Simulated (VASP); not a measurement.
# Ta6Mo (R-3m) in VASP: single point with PBE

Aim: the single point of Ta6Mo with PBE.

Program: VASP 6.6.1. These are calculated values, not measurements. Logs are shortened: lines on timing, memory, paths and dates and some standing lists are left out, and cuts for length are marked.

**1. The cell of the first run**

The structure is trigonal, space group R-3m (No. 166). The conventional cell has a = 7.983 Å, b = 7.983 Å, c = 8.241 Å, α = 90.00°, β = 90.00°, γ = 120.00°. Within 3.4 Å of Ta (site symmetry 2) lie 5 Ta at 2.61 to 2.75 Å and 2 Mo at 2.98 Å. Mo (site symmetry -3m) has 12 Ta at 2.98 Å within 3.9 Å.

The cell was generated, and may not be a known phase.

**2. Single point, PBE**

Input file INCAR:

```
SYSTEM = Ta6Mo
PREC = Accurate ; ENCUT = 500
EDIFF = 1E-6 ; ISMEAR = 0
SIGMA = 0.2 ; LREAL = .False.
LASPH = .True. ; NELM = 120
ALGO = Normal ; ISIF = 2
LWAVE = .False. ; LCHARG = .False.
GGA = PE ; NBANDS = 49
GGA_COMPAT = .False.
```

Input file KPOINTS:

```
Automatic mesh
0
Gamma
  3 3 3
  0 0 0
```

Input file POSCAR:

```
Ta6Mo
1.0
    3.9914757663      2.3044796095      2.7470417199
   -3.9914757663      2.3044796095      2.7470417199
    0.0000000000     -4.6089592150      2.7470417232
Ta Mo
6 1
Direct
    0.6632625817      0.3367374183      0.0000000000
    0.0000000000      0.6632625817      0.3367374183
    0.3367374183      0.0000000000      0.6632625817
    0.3367374183      0.6632625817      0.0000000000
    0.0000000000      0.3367374183      0.6632625817
    0.6632625817      0.0000000000      0.3367374183
    0.5000000000      0.5000000000      0.5000000000
```

Potentials or basis: VASP PAW PBE potentials, release 64 (Ta_pv, Mo_sv).

Started as:

```
$ cat potpaw_PBE.64/Ta_pv/POTCAR potpaw_PBE.64/Mo_sv/POTCAR > POTCAR
$ mpirun -np 1 vasp_std > vasp.out
```

OUTCAR:

```text
SYSTEM = Ta6Mo
   PREC = Accurate
   ENCUT = 500
   EDIFF = 1E-6
   ISMEAR = 0
   LREAL = .False.
   LASPH = .True.
   NELM = 120
   ISIF = 2
   GGA = PE

 ion  position               nearest neighbor table
   1  0.663  0.337  0.000-   4 2.61   5 2.69   6 2.69   3 2.75   2 2.75   7 2.98   7 2.98
   2  0.000  0.663  0.337-   5 2.61   6 2.69   4 2.69   1 2.75   3 2.75   7 2.98   7 2.98
   3  0.337  0.000  0.663-   6 2.61   5 2.69   4 2.69   1 2.75   2 2.75   7 2.98   7 2.98
   4  0.337  0.663  0.000-   1 2.61   2 2.69   3 2.69   5 2.75   6 2.75   7 2.98   7 2.98
   5  0.000  0.337  0.663-   2 2.61   3 2.69   1 2.69   4 2.75   6 2.75   7 2.98   7 2.98
   6  0.663  0.000  0.337-   3 2.61   2 2.69   1 2.69   4 2.75   5 2.75   7 2.98   7 2.98
   7  0.500  0.500  0.500-   3 2.98   5 2.98   6 2.98   2 2.98   1 2.98   4 2.98   4 2.98   1 2.98
                             3 2.98   2 2.98   6 2.98   5 2.98

  LATTYP: Found a trigonal (rhomboedric) cell.
 ALAT       =     5.3655142600
 COS(alpha) =    -0.1068130791

  Lattice vectors:

 A1 = (   3.9914757663,   2.3044796095,   2.7470417199)
 A2 = (  -3.9914757663,   2.3044796095,   2.7470417199)
 A3 = (   0.0000000000,  -4.6089592150,   2.7470417232)

Analysis of symmetry for initial positions (statically):
=====================================================================
 Subroutine PRICEL returns:
 Original cell was already a primitive cell.

 Routine SETGRP: Setting up the symmetry group for a
 trigonal (rhombohedral) supercell.

 Subroutine GETGRP returns: Found 12 space group operations
 (whereof 12 operations were pure point group operations)
 out of a pool of 12 trial point group operations.

The static configuration has the point symmetry D_3d.

Analysis of symmetry for dynamics (positions and initial velocities):
=====================================================================
 Subroutine PRICEL returns:
 Original cell was already a primitive cell.

 Routine SETGRP: Setting up the symmetry group for a
 trigonal (rhombohedral) supercell.

 Subroutine GETGRP returns: Found 12 space group operations
 (whereof 12 operations were pure point group operations)
 out of a pool of 12 trial point group operations.

The dynamic configuration has the point symmetry D_3d.

 Subroutine INISYM returns: Found 12 space group operations
 (whereof 12 operations are pure point group operations),
 and found     1 'primitive' translations

----------------------------------------------------------------------------------------

                                     Primitive cell

  volume of cell :     151.6083

  direct lattice vectors                    reciprocal lattice vectors
     3.991475766  2.304479609  2.747041720     0.125266951  0.072322908  0.121342654
    -3.991475766  2.304479609  2.747041720    -0.125266951  0.072322908  0.121342654
     0.000000000 -4.608959215  2.747041723     0.000000000 -0.144645816  0.121342654

  length of vectors
     5.365514260  5.365514260  5.365514260     0.188802679  0.188802679  0.188802679

  position of ions in fractional coordinates (direct lattice)
     0.663262582  0.336737418  1.000000000
     0.000000000  0.663262582  0.336737418
     0.336737418  0.000000000  0.663262582
     0.336737418  0.663262582  1.000000000
     0.000000000  0.336737418  0.663262582
     0.663262582  0.000000000  0.336737418
     0.500000000  0.500000000  0.500000000

  ion indices of the primitive-cell ions
   primitive index   ion index
                 1           1
                 2           2
                 3           3
                 4           4
                 5           5
                 6           6
                 7           7

----------------------------------------------------------------------------------------

 KPOINTS: Automatic mesh

Automatic generation of k-mesh.
 Grid dimensions read from file:
 generate k-points for:    3    3    3

 Generating k-lattice:

  Cartesian coordinates                     Fractional coordinates (reciprocal lattice)
     0.041755650  0.024107636  0.040447551     0.333333333  0.000000000  0.000000000
    -0.041755650  0.024107636  0.040447551     0.000000000  0.333333333  0.000000000
     0.000000000 -0.048215272  0.040447551    -0.000000000 -0.000000000  0.333333333

  Length of vectors
     0.062934226  0.062934226  0.062934226

  Shift w.r.t. Gamma in fractional coordinates (k-lattice)
     0.000000000  0.000000000  0.000000000

 Subroutine IBZKPT returns following result:
 ===========================================

 Found      6 irreducible k-points:

 Following reciprocal coordinates:
            Coordinates               Weight
  0.000000  0.000000  0.000000      1.000000
  0.333333  0.000000 -0.000000      6.000000
  0.333333  0.333333  0.000000      6.000000
 -0.333333  0.333333  0.000000      6.000000
  0.333333  0.333333  0.333333      2.000000
 -0.333333  0.333333  0.333333      6.000000
   k-points           NKPTS =      6   k-points in BZ     NKDIM =      6   number of bands    NBANDS=     49
   number of dos      NEDOS =    301   number of ions     NIONS =      7
   total plane-waves  NPLWV =  64000
   dimension x,y,z NGX =    40 NGY =   40 NGZ =   40
   dimension x,y,z NGXF=    80 NGYF=   80 NGZF=   80
   ions per type =               6   1
   NGX,Y,Z   is equivalent  to a cutoff of  12.39, 12.39, 12.39 a.u.
   NGXF,Y,Z  is equivalent  to a cutoff of  24.79, 24.79, 24.79 a.u.
 SYSTEM =  Ta6Mo
   PREC   = accura    normal or accurate (medium, high low for compatibility)
   ISTART =      0    job   : 0-new  1-cont  2-samecut
   ICHARG =      2    charge: 1-file 2-atom 10-const
   ISPIN  =      1    spin polarized calculation?
   LNONCOLLINEAR =      F non collinear calculations
   LSORBIT =      F    spin-orbit coupling
   LASPH  =      T    aspherical Exc in radial PAW
   ENCUT  =  500.0 eV  36.75 Ry    6.06 a.u.   9.78  9.78  9.78*2*pi/ulx,y,z
   NELM   =    120;   NELMIN=  2; NELMDL= -5     # of ELM steps
   EDIFF  = 0.1E-05   stopping-criterion for ELM
   LREAL  =      F    real-space projection
   EDIFFG = 0.1E-04   stopping-criterion for IOM
   NSW    =      0    number of steps for IOM
   IBRION =     -1    ionic relax: 0-MD 1-quasi-New 2-CG
   NFREE  =      0    steps in history (QN), initial steepest desc. (CG)
   ISIF   =      2    stress and relaxation
   ISYM   =      2    0-nonsym 1-usesym 2-fastsym
   POTIM  = 0.5000    time-step for ionic-motion
   TEBEG  =    0.0;   TEEND  =   0.0 temperature during run
   PSTRESS=    0.0 pullay stress
   NELECT =      80.0000    total number of electrons
   NUPDOWN=      -1.0000    fix difference up-down
   EMIN   =  10.00;   EMAX   =-10.00  energy-range for DOS
   EFERMI =   0.00;   METHOD = LEGACY
   ISMEAR =     0;   SIGMA  =   0.20  broadening in eV -4-tet -1-fermi 0-gaus
   EFERMI_NEDOS =   21; number of points for ismear=-14 and -15
   IALGO  =     38    algorithm
   IMIX   =      4    mixing-type and parameters
     AMIX     =   0.40;   BMIX     =  1.00
     AMIX_MAG =   1.60;   BMIX_MAG =  1.00
  volume/ion in A,a.u.               =      21.66       146.16
  Fermi-wavevector in a.u.,A,eV,Ry     =   1.322911  2.499939 23.811458  1.750093
  Thomas-Fermi vector in A             =   2.452557
   LORBIT       =      0    0 simple, 1 ext, 2 COOP (PROOUT), +10 PAW based schemes
   GGA     = PE    functional components
   LHFCALC =     F    Hartree Fock is set to
   AEXX    =    0.0000 exact exchange contribution
   IVDW    =     0    specifies the selected vdW correction
   LEPSILON=     F    determine dielectric tensor
   LRPA    =     F    only Hartree local field effects (RPA)
 non-spin polarized calculation
 Gauss-broadening in eV      SIGMA  =   0.20
  energy-cutoff  :      500.00
  volume of cell :      151.61
 maximum number of plane-waves:      3874
   NGX = 19   NGY = 19   NGZ = 19

 number of electron      79.9999975 magnetization

 Free energy of the ion-electron system (eV)
  ---------------------------------------------------
  ext. energy  EPLUGINS =         0.00000000
  ---------------------------------------------------
  free energy    TOTEN  =       -73.39065037 eV

  energy without entropy =      -73.25416535  energy(sigma->0) =      -73.32240786

 E-fermi :   4.5776     XC(G=0): -11.3950

 val. band max:        4.4804502204   @ k =  -0.3333   0.3333   0.0000
 cond. band min:       4.6190384534   @ k =   0.3333   0.3333   0.0000
 fundamental gap:      0.1385882330
 Fermi energy:         4.5775525834

 k-point     1 :       0.0000    0.0000    0.0000
  band No.  band energies     occupation
      1     -56.4495      2.00000
      2     -30.5783      2.00000
      3     -30.5658      2.00000
      4     -30.5658      2.00000
      5     -29.9140      2.00000
      6     -29.8694      2.00000
[... 41 lines left out ...]
     48       7.5487      0.00000
     49       7.7388      0.00000

 k-point     2 :       0.3333    0.0000   -0.0000
  band No.  band energies     occupation
      1     -56.4495      2.00000
      2     -30.5966      2.00000
      3     -30.5728      2.00000
      4     -30.5439      2.00000
      5     -29.8992      2.00000
      6     -29.8616      2.00000
[... 41 lines left out ...]
     48       6.7191      0.00000
     49       7.0046      0.00000

 k-point     3 :       0.3333    0.3333    0.0000
  band No.  band energies     occupation
      1     -56.4496      2.00000
      2     -30.6094      2.00000
      3     -30.5454      2.00000
      4     -30.5442      2.00000
      5     -29.9359      2.00000
      6     -29.8579      2.00000
[... 41 lines left out ...]
     48       6.8422      0.00000
     49       7.0272      0.00000

 k-point     4 :      -0.3333    0.3333    0.0000
  band No.  band energies     occupation
      1     -56.4495      2.00000
      2     -30.6050      2.00000
      3     -30.5565      2.00000
      4     -30.5406      2.00000
      5     -29.9036      2.00000
      6     -29.8327      2.00000
[... 41 lines left out ...]
     48       7.1190      0.00000
     49       7.3119      0.00000

 k-point     5 :       0.3333    0.3333    0.3333
  band No.  band energies     occupation
      1     -56.4496      2.00000
      2     -30.5554      2.00000
      3     -30.5554      2.00000
      4     -30.5489      2.00000
      5     -29.9989      2.00000
      6     -29.8300      2.00000
[... 41 lines left out ...]
     48       6.9809      0.00000
     49       6.9943      0.00000

 k-point     6 :      -0.3333    0.3333    0.3333
  band No.  band energies     occupation
      1     -56.4496      2.00000
      2     -30.5805      2.00000
      3     -30.5583      2.00000
      4     -30.5395      2.00000
      5     -29.9502      2.00000
      6     -29.9407      2.00000
[... 41 lines left out ...]
     48       6.5624      0.00000
     49       6.9290      0.00000

------------------------ aborting loop because EDIFF is reached ----------------------------------------

  FORCE on cell =-STRESS in cart. coord.  units (eV):
  Direction    XX          YY          ZZ          XY          YZ          ZX
  --------------------------------------------------------------------------------------
  -------------------------------------------------------------------------------------
  Total        0.3561535      0.3561535      0.0774607      0.0000000     -0.0000000      0.0000000
  in kB        3.7637860      3.7637860      0.8185949      0.0000000     -0.0000000      0.0000000
  external PRESSURE =       2.7820557 kB  Pullay stress =       0.0000000 kB

 VOLUME and BASIS-vectors are now :
 -----------------------------------------------------------------------------
  energy-cutoff  :      500.00
  volume of cell :      151.61
      direct lattice vectors                 reciprocal lattice vectors
     3.991475766  2.304479609  2.747041720     0.125266951  0.072322908  0.121342654
    -3.991475766  2.304479609  2.747041720    -0.125266951  0.072322908  0.121342654
     0.000000000 -4.608959215  2.747041723     0.000000000 -0.144645816  0.121342654

 POSITION                                       TOTAL-FORCE (eV/Angst)
 -----------------------------------------------------------------------------------
      1.30332      2.30448      2.74704        -0.016925      0.000000     -0.000000
     -2.64740     -0.02353      2.74704         0.008462     -0.014657      0.000000
      1.34408     -2.28095      2.74704         0.008462      0.014657     -0.000000
     -1.30332      2.30448      2.74704         0.016925      0.000000      0.000000
     -1.34408     -2.28095      2.74704        -0.008462      0.014657     -0.000000
      2.64740     -0.02353      2.74704        -0.008462     -0.014657      0.000000
      0.00000      0.00000      4.12056         0.000000      0.000000     -0.000000
 -----------------------------------------------------------------------------------
    total drift:                               -0.000000     -0.000000     -0.000000

  FREE ENERGIE OF THE ION-ELECTRON SYSTEM (eV)
  ---------------------------------------------------
  free  energy   TOTEN  =       -73.3906503718 eV

  energy  without entropy=      -73.2541653503  energy(sigma->0) =      -73.32240786
```

Run time: 47 s. Hardware: 1 thread of Intel Xeon 8481C, shared host; peak memory 0.25 GiB.

What came out:

| Item | Value |
| --- | --- |
| Free energy | -73.3907 eV |
| Pressure | 0.3 GPa |
| Largest force | 0.017 eV/Å |
| Band gap on the k mesh | zero (bands 40 and 41 overlap by 0.35 eV) |

Forces in eV/Å, atoms in the order of the input:
```
Ta  -0.017  0.000  0.000
Ta   0.008 -0.015  0.000
Ta   0.008  0.015  0.000
Ta   0.017  0.000  0.000
Ta  -0.008  0.015  0.000
Ta  -0.008 -0.015  0.000
Mo   0.000  0.000  0.000
```

Stress tensor (GPa, compression positive):
```
0.38 0.00 0.00
0.00 0.38 0.00
0.00 0.00 0.08
```

Caveat: the k points lie up to 0.40 Å⁻¹ apart; spin-orbit coupling is left out, which moves the levels of the heavy elements.

The gap in the log of VASP goes by the Fermi energy; the results here count the filled bands.